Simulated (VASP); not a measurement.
# Ir (Fm-3m) in VASP: single point with r2SCAN

Aim: the single point of Ir with r2SCAN.

Program: VASP 6.6.1. These are calculated values, not measurements. Logs are shortened: lines on timing, memory, paths and dates and some standing lists are left out, and cuts for length are marked.

## 1. The cell of the first run

Symmetry: Fm-3m, No. 225, cubic system. Conventional cell: a = 3.831 Å, b = 3.831 Å, c = 3.831 Å, α = 90.00°, β = 90.00°, γ = 90.00°. Within 3.6 Å of Ir (site symmetry m-3m) lie 12 Ir at 2.71 Å.

## 2. Single point, r2SCAN

Input file POSCAR:

```
Ir
1.0
    0.0000000000      1.9156000000      1.9156000000
    1.9156000000      0.0000000000      1.9156000000
    1.9156000000      1.9156000000      0.0000000000
Ir
1
Direct
    0.0000000000      0.0000000000      0.0000000000
```

Input file INCAR.step1:

```
PREC     = Accurate       # precision mode
ENCUT    = 620            # plane-wave cutoff, eV
ISMEAR   = 0              # smearing method
SIGMA    = 0.1            # smearing width, eV
LREAL    = F              # projectors in reciprocal space
LASPH    = T              # aspherical terms in the spheres
NELM     = 120            # most SCF steps
NBANDS   = 14             # bands
GGA      = PE             # functional
ALGO     = Normal         # electronic algorithm
EDIFF    = 1E-5           # SCF threshold, eV
LWAVE    = T              # write WAVECAR
LCHARG   = F              # write CHGCAR
GGA_COMPAT= F
```

Input file INCAR.step2:

```
PREC     = Accurate       # precision mode
ENCUT    = 620            # plane-wave cutoff, eV
EDIFF    = 1E-6           # SCF threshold, eV
ISMEAR   = 0              # smearing method
SIGMA    = 0.1            # smearing width, eV
LREAL    = F              # projectors in reciprocal space
LASPH    = T              # aspherical terms in the spheres
NELM     = 120            # most SCF steps
ALGO     = Normal         # electronic algorithm
ISIF     = 2              # what is computed and relaxed
LWAVE    = F              # write WAVECAR
LCHARG   = F              # write CHGCAR
METAGGA  = R2SCAN         # meta-GGA
LMIXTAU  = T            
NBANDS   = 14             # bands
ISTART   = 1            
GGA_COMPAT= F
```

Input file KPOINTS:

```
Automatic mesh
0
Gamma
  8 8 8
```

Potentials or basis: VASP PAW PBE potentials, release 64 (Ir_sv_GW).

Command:

```sh
$ cat potpaw_PBE.64/Ir_sv_GW/POTCAR > POTCAR
$ cp INCAR.step1 INCAR
$ mpirun -np 1 vasp_std > vasp.out
$ cp INCAR.step2 INCAR
$ mpirun -np 1 vasp_std > vasp.out
```

OUTCAR:

```text
PREC = Accurate
   ENCUT = 620
   EDIFF = 1E-6
   ISMEAR = 0
   LREAL = F
   LASPH = T
   NELM = 120
   ISIF = 2
   METAGGA = R2SCAN
   ISTART = 1

 ion  position               nearest neighbor table
   1  0.000  0.000  0.000-

  LATTYP: Found a face centered cubic cell.
 ALAT       =     3.8312000000

  Lattice vectors:

 A1 = (   0.0000000000,   1.9156000000,   1.9156000000)
 A2 = (   1.9156000000,   0.0000000000,   1.9156000000)
 A3 = (   1.9156000000,   1.9156000000,   0.0000000000)

Analysis of symmetry for initial positions (statically):
=====================================================================
 Subroutine PRICEL returns:
 Original cell was already a primitive cell.

 Routine SETGRP: Setting up the symmetry group for a
 face centered cubic supercell.

 Subroutine GETGRP returns: Found 48 space group operations
 (whereof 48 operations were pure point group operations)
 out of a pool of 48 trial point group operations.

The static configuration has the point symmetry O_h .

Analysis of symmetry for dynamics (positions and initial velocities):
=====================================================================
 Subroutine PRICEL returns:
 Original cell was already a primitive cell.

 Routine SETGRP: Setting up the symmetry group for a
 face centered cubic supercell.

 Subroutine GETGRP returns: Found 48 space group operations
 (whereof 48 operations were pure point group operations)
 out of a pool of 48 trial point group operations.

The dynamic configuration has the point symmetry O_h .

 Subroutine INISYM returns: Found 48 space group operations
 (whereof 48 operations are pure point group operations),
 and found     1 'primitive' translations

----------------------------------------------------------------------------------------

                                     Primitive cell

  volume of cell :      14.0587

  direct lattice vectors                    reciprocal lattice vectors
     0.000000000  1.915600000  1.915600000    -0.261014826  0.261014826  0.261014826
     1.915600000  0.000000000  1.915600000     0.261014826 -0.261014826  0.261014826
     1.915600000  1.915600000  0.000000000     0.261014826  0.261014826 -0.261014826

  length of vectors
     2.709067500  2.709067500  2.709067500     0.452090940  0.452090940  0.452090940

  position of ions in fractional coordinates (direct lattice)
     0.000000000  0.000000000  0.000000000

  ion indices of the primitive-cell ions
   primitive index   ion index
                 1           1

----------------------------------------------------------------------------------------

 KPOINTS: Automatic mesh

Automatic generation of k-mesh.
 Grid dimensions read from file:
 generate k-points for:    8    8    8

 Generating k-lattice:

  Cartesian coordinates                     Fractional coordinates (reciprocal lattice)
    -0.032626853  0.032626853  0.032626853     0.125000000  0.000000000  0.000000000
     0.032626853 -0.032626853  0.032626853     0.000000000  0.125000000  0.000000000
     0.032626853  0.032626853 -0.032626853     0.000000000  0.000000000  0.125000000

  Length of vectors
     0.056511367  0.056511367  0.056511367

  Shift w.r.t. Gamma in fractional coordinates (k-lattice)
     0.000000000  0.000000000  0.000000000

 Subroutine IBZKPT returns following result:
 ===========================================

 Found     29 irreducible k-points:

 Following reciprocal coordinates:
            Coordinates               Weight
  0.000000  0.000000  0.000000      1.000000
  0.125000  0.000000  0.000000      8.000000
  0.250000  0.000000  0.000000      8.000000
  0.375000  0.000000  0.000000      8.000000
  0.500000  0.000000  0.000000      4.000000
  0.125000  0.125000  0.000000      6.000000
[... 16 lines left out ...]
  0.500000  0.250000  0.125000     48.000000
 -0.375000  0.250000  0.125000     24.000000
 [... further k-points ...]
   k-points           NKPTS =     29   k-points in BZ     NKDIM =     29   number of bands    NBANDS=     14
   number of dos      NEDOS =    301   number of ions     NIONS =      1
   total plane-waves  NPLWV =  13824
   dimension x,y,z NGX =    24 NGY =   24 NGZ =   24
   dimension x,y,z NGXF=    48 NGYF=   48 NGZF=   48
   ions per type =               1
   NGX,Y,Z   is equivalent  to a cutoff of  14.73, 14.73, 14.73 a.u.
   NGXF,Y,Z  is equivalent  to a cutoff of  29.46, 29.46, 29.46 a.u.
 SYSTEM =  unknown system
   PREC   = accura    normal or accurate (medium, high low for compatibility)
   ISTART =      1    job   : 0-new  1-cont  2-samecut
   ICHARG =      0    charge: 1-file 2-atom 10-const
   ISPIN  =      1    spin polarized calculation?
   LNONCOLLINEAR =      F non collinear calculations
   LSORBIT =      F    spin-orbit coupling
   LASPH  =      T    aspherical Exc in radial PAW
   ENCUT  =  620.0 eV  45.57 Ry    6.75 a.u.   5.50  5.50  5.50*2*pi/ulx,y,z
   NELM   =    120;   NELMIN=  2; NELMDL=  0     # of ELM steps
   EDIFF  = 0.1E-05   stopping-criterion for ELM
   LREAL  =      F    real-space projection
   EDIFFG = 0.1E-04   stopping-criterion for IOM
   NSW    =      0    number of steps for IOM
   IBRION =     -1    ionic relax: 0-MD 1-quasi-New 2-CG
   NFREE  =      0    steps in history (QN), initial steepest desc. (CG)
   ISIF   =      2    stress and relaxation
   ISYM   =      2    0-nonsym 1-usesym 2-fastsym
   POTIM  = 0.5000    time-step for ionic-motion
   TEBEG  =    0.0;   TEEND  =   0.0 temperature during run
   PSTRESS=    0.0 pullay stress
   NELECT =      17.0000    total number of electrons
   NUPDOWN=      -1.0000    fix difference up-down
   EMIN   =  10.00;   EMAX   =-10.00  energy-range for DOS
   EFERMI =   0.00;   METHOD = LEGACY
   ISMEAR =     0;   SIGMA  =   0.10  broadening in eV -4-tet -1-fermi 0-gaus
   EFERMI_NEDOS =   21; number of points for ismear=-14 and -15
   IALGO  =     38    algorithm
   IMIX   =      4    mixing-type and parameters
     AMIX     =   0.40;   BMIX     =  1.00
     AMIX_MAG =   1.60;   BMIX_MAG =  1.00
  volume/ion in A,a.u.               =      14.06        94.87
  Fermi-wavevector in a.u.,A,eV,Ry     =   1.744120  3.295909 41.388295  3.041954
  Thomas-Fermi vector in A             =   2.816061
   LORBIT       =      0    0 simple, 1 ext, 2 COOP (PROOUT), +10 PAW based schemes
   METAGGA = R2SCAN    functional components
   LHFCALC =     F    Hartree Fock is set to
   AEXX    =    0.0000 exact exchange contribution
   IVDW    =     0    specifies the selected vdW correction
   LEPSILON=     F    determine dielectric tensor
   LRPA    =     F    only Hartree local field effects (RPA)
 non-spin polarized calculation
 Gauss-broadening in eV      SIGMA  =   0.10
  energy-cutoff  :      620.00
  volume of cell :       14.06
 maximum number of plane-waves:       531
 NGX is ok and might be reduce to    24
   NGX = 11   NGY = 11   NGZ = 11

 number of electron      17.0000000 magnetization

 Free energy of the ion-electron system (eV)
  ---------------------------------------------------
  ext. energy  EPLUGINS =         0.00000000
  ---------------------------------------------------
  free energy    TOTEN  =       -52.83689921 eV

  energy without entropy =      -52.83023226  energy(sigma->0) =      -52.83356574

 E-fermi :  12.8585     XC(G=0): -15.9431

 val. band max:       12.8049891240   @ k =  -0.3750   0.1250   0.0000
 cond. band min:      12.8927927381   @ k =  -0.3750   0.2500   0.0000
 fundamental gap:      0.0878036141
 Fermi energy:        12.8585442333

 k-point     1 :       0.0000    0.0000    0.0000
  band No.  band energies     occupation
      1     -82.2817      2.00000
      2     -38.0683      2.00000
      3     -38.0683      2.00000
      4     -38.0683      2.00000
      5       1.2168      2.00000
      6       8.7594      2.00000
      7       8.7594      2.00000
      8       8.7594      2.00000
      9      11.4873      2.00000
     10      11.4873      2.00000
     11      27.0103      0.00000
     12      32.8682      0.00000
     13      32.8682      0.00000
     14      32.8682      0.00000

 k-point     2 :       0.1250    0.0000    0.0000
  band No.  band energies     occupation
      1     -82.2701      2.00000
      2     -38.1993      2.00000
      3     -38.0861      2.00000
      4     -38.0861      2.00000
      5       1.9264      2.00000
      6       8.4149      2.00000
      7       9.0334      2.00000
      8       9.0334      2.00000
      9      11.3371      2.00000
     10      11.3371      2.00000
     11      28.1823      0.00000
     12      30.5211      0.00000
     13      34.0633      0.00000
     14      34.0633      0.00000

 k-point     3 :       0.2500    0.0000    0.0000
  band No.  band energies     occupation
      1     -82.2425      2.00000
      2     -38.5093      2.00000
      3     -38.1288      2.00000
      4     -38.1288      2.00000
      5       3.5287      2.00000
      6       8.2203      2.00000
      7       9.1951      2.00000
      8       9.1951      2.00000
      9      11.7002      2.00000
     10      11.7002      2.00000
     11      27.0664      0.00000
     12      29.8237      0.00000
     13      37.1373      0.00000
     14      37.1374      0.00000

 k-point     4 :       0.3750    0.0000    0.0000
  band No.  band energies     occupation
      1     -82.2154      2.00000
      2     -38.8104      2.00000
      3     -38.1714      2.00000
      4     -38.1714      2.00000
      5       4.3100      2.00000
      6       8.8065      2.00000
      7       8.8065      2.00000
      8      10.0488      2.00000
      9      12.9995      0.04623
     10      12.9995      0.04622
     11      23.2936      0.00000
     12      27.7752      0.00000
     13      34.6705      0.00000
     14      34.6705      0.00000

 k-point     5 :       0.5000    0.0000    0.0000
  band No.  band energies     occupation
      1     -82.2037      2.00000
      2     -38.9322      2.00000
      3     -38.1889      2.00000
      4     -38.1889      2.00000
      5       4.3209      2.00000
      6       8.5980      2.00000
      7       8.5980      2.00000
      8      12.0777      2.00000
      9      13.7434      0.00000
     10      13.7434      0.00000
     11      20.5623      0.00000
[... 276 lines left out ...]
 k-point    22 :       0.3750    0.2500    0.1250
  band No.  band energies     occupation
      1     -82.2225      2.00000
      2     -38.5842      2.00000
      3     -38.2903      2.00000
      4     -38.1838      2.00000
      5       4.9960      2.00000
      6       7.0031      2.00000
      7       8.6109      2.00000
      8      10.8659      2.00000
      9      10.8699      2.00000
     10      13.6168      0.00000
     11      27.7663      0.00000
     12      30.5047      0.00000
     13      31.9179      0.00000
     14      33.6694      0.00000

 k-point    23 :       0.5000    0.2500    0.1250
  band No.  band energies     occupation
      1     -82.2005      2.00000
      2     -38.7467      2.00000
      3     -38.3866      2.00000
      4     -38.2347      2.00000
      5       5.8595      2.00000
      6       7.5657      2.00000
      7       7.9868      2.00000
      8      10.3961      2.00000
      9      12.6447      1.99751
     10      15.8421      0.00000
     11      23.5929      0.00000
     12      28.9141      0.00000
     13      30.0822      0.00000
     14      34.8380      0.00000

 k-point    24 :      -0.3750    0.2500    0.1250
  band No.  band energies     occupation
      1     -82.1913      2.00000
      2     -38.8162      2.00000
      3     -38.4168      2.00000
      4     -38.2621      2.00000
      5       5.8684      2.00000
      6       7.3022      2.00000
      7       9.0408      2.00000
      8      10.0560      2.00000
      9      13.4180      0.00000
     10      18.2477      0.00000
     11      19.8949      0.00000
     12      29.0313      0.00000
     13      29.3377      0.00000
     14      33.0197      0.00000

 [... further k-points ...]

------------------------ aborting loop because EDIFF is reached ----------------------------------------

  FORCE on cell =-STRESS in cart. coord.  units (eV):
  Direction    XX          YY          ZZ          XY          YZ          ZX
  --------------------------------------------------------------------------------------
  -------------------------------------------------------------------------------------
  Total        0.3864510      0.3864510      0.3864510     -0.0000000      0.0000000     -0.0000000
  in kB       44.0413420     44.0413420     44.0413420     -0.0000000      0.0000000     -0.0000000
  external PRESSURE =      44.0413420 kB  Pullay stress =       0.0000000 kB

 VOLUME and BASIS-vectors are now :
 -----------------------------------------------------------------------------
  energy-cutoff  :      620.00
  volume of cell :       14.06
      direct lattice vectors                 reciprocal lattice vectors
     0.000000000  1.915600000  1.915600000    -0.261014826  0.261014826  0.261014826
     1.915600000  0.000000000  1.915600000     0.261014826 -0.261014826  0.261014826
     1.915600000  1.915600000  0.000000000     0.261014826  0.261014826 -0.261014826

 POSITION                                       TOTAL-FORCE (eV/Angst)
 -----------------------------------------------------------------------------------
      0.00000      0.00000      0.00000         0.000000     -0.000000      0.000000
 -----------------------------------------------------------------------------------
    total drift:                               -0.000000     -0.000000      0.000000

  FREE ENERGIE OF THE ION-ELECTRON SYSTEM (eV)
  ---------------------------------------------------
  free  energy   TOTEN  =       -52.8368992114 eV

  energy  without entropy=      -52.8302322613  energy(sigma->0) =      -52.83356574
```

It took 17 s on 1 thread of AMD EPYC 9R45 (Zen 5), shared host; peak memory 0.12 GiB.

Results:

```
Free energy            : -52.8369 eV
Pressure               : 4.4 GPa
Band gap on the k mesh : zero (an odd number of electrons rules out a gap without spin polarisation)
```

Levels at points of the mesh, in eV from the Fermi level:
| k point | band 6 | band 7 | band 8 | band 9 | band 10 | band 11 |
| --- | --- | --- | --- | --- | --- | --- |
| (0.00, 0.00, 0.00) | -4.10 | -4.10 | -4.10 | -1.37 | -1.37 | 14.15 |
| (0.50, 0.00, 0.00) | -4.26 | -4.26 | -0.78 | 0.88 | 0.88 | 7.70 |
| (0.50, 0.50, 0.00) | -7.75 | 0.78 | 1.53 | 1.53 | 1.68 | 11.15 |

Caveat: the cell stands under pressure; the PAW data sets were made with another functional, which shifts forces and pressure a little; spin-orbit coupling is left out, which moves the levels of the heavy elements.

The gap in the log of VASP goes by the Fermi energy; the results here count the filled bands.